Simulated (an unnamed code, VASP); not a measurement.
## Li2Be2C in VASP and in the unnamed code

INCAR

```
SYSTEM = Li2Be2C
  ALGO = Normal
  EDIFF = 1E-6
  EDIFFG = -0.01
  ENCUT = 600
  GGA = PE
  IBRION = 2
  ISIF = 3
  ISMEAR = 0
  LASPH = .TRUE.
  LCHARG = .FALSE.
  LREAL = .FALSE.
  LWAVE = .FALSE.
  NELM = 100
  NSW = 100
  PREC = Accurate
  SIGMA = 0.1
```

KPOINTS

```
k-points
0
G
  8 8 8
  0 0 0
```

File POSCAR:

```
Li2Be2C
1.0
    4.9991864508      0.0000000000      0.0000000000
    0.0000000000      4.9991864508      0.0000000000
    0.0000000000      0.0000000000      4.4573742830
Li Be C
4 4 2
Direct
    0.5000000000      0.1853509669      0.0000000000
    0.1853509669      0.5000000000      0.5000000000
    0.5000000000      0.8146490331      0.0000000000
    0.8146490331      0.5000000000      0.5000000000
    0.1967122770      0.5000000000      0.0000000000
    0.5000000000      0.8032877230      0.5000000000
    0.8032877230      0.5000000000      0.0000000000
    0.5000000000      0.1967122770      0.5000000000
    0.0000000000      0.0000000000      0.7500000000
    0.0000000000      0.0000000000      0.2500000000
```

Input for the unnamed code:

```yaml
crystal:
  lattice:
    - [4.9991864508, 0.0, 0.0]
    - [0.0, 4.9991864508, 0.0]
    - [0.0, 0.0, 4.457374283]
  atoms:
    - { symbol: Li, position: [0.5, 0.1853509669, 0.0] }
    - { symbol: Li, position: [0.1853509669, 0.5, 0.5] }
    - { symbol: Li, position: [0.5, 0.8146490331, 0.0] }
    - { symbol: Li, position: [0.8146490331, 0.5, 0.5] }
    - { symbol: Be, position: [0.196712277, 0.5, 0.0] }
    - { symbol: Be, position: [0.5, 0.803287723, 0.5] }
    - { symbol: Be, position: [0.803287723, 0.5, 0.0] }
    - { symbol: Be, position: [0.5, 0.196712277, 0.5] }
    - { symbol: C, position: [0.0, 0.0, 0.75] }
    - { symbol: C, position: [0.0, 0.0, 0.25] }
basis:
  ecutwfc: 420
kpoints:
  mp_grid: { grid: [8, 8, 8] }
hamiltonian:
  xc: pbe
scf:
  occupations: { method: gaussian, width: 0.1 }
output:
  forces: true
  stress: true
  eigenvalues: true
  write_density: true
  write_potential: true
  elf: true
  volumetric_format: npy
relax:
  adjacent_minimum: "off"
  f_tol: 0.01
  max_steps: 80
  cell: { stress_tol: 0.05 }
```

Change from the starting cell: species swapped into the LaB2C2 type (P4_2/mmc, No. 131).

Alike in both runs: task relaxation of cell and atoms; functional PBE; k mesh 8 × 8 × 8; occupations gaussian, width 0.1 eV; no spin polarisation.

|  | VASP | unnamed code |
| --- | --- | --- |
| version | VASP 6.6.1 | unnamed code |
| potentials or method | VASP PAW PBE potentials, release 64 (Li_sv, Be, C) | scalar-relativistic, plane waves, PAW |
| plane-wave cutoff (eV) | 600 | 420 |
| valence electrons in the cell | 28 | 28 |

VASP gave:

```
gap on the k mesh at the Fermi level, each at its own relaxed structure (eV)  : none
relaxed volume (Å³/atom)                                                      : 11.20
relaxed length of the cell vector where the two differ most in proportion (Å) : 4.992
```

Problem. Estimate the unnamed code's values.

Solution. gap on the k mesh at the Fermi level, each at its own relaxed structure (eV): none; relaxed volume (Å³/atom): 11.22; relaxed length of the cell vector where the two differ most in proportion (Å): 4.997.

A gap of «none» marks a metal or a gap that the smearing closes.

Noted on VASP's run: the cutoff is under 1.25 times that of the potentials, so the pressure is a little rough.

Cost of the runs:

- unnamed code: 70 s of wall time on 1 thread of an Arm Neoverse V1, started by `dft run input.yaml --threads 1 --pin off --max-ram 2048MiB --backend cpu --events-out ev --progress --plain --runs-dir out`.

Each time is that of a single run on a shared host, so it is rough. The unnamed code's time covers its whole relaxation, of 5 steps. The unnamed code was a development build. These times show the scale of the cost.
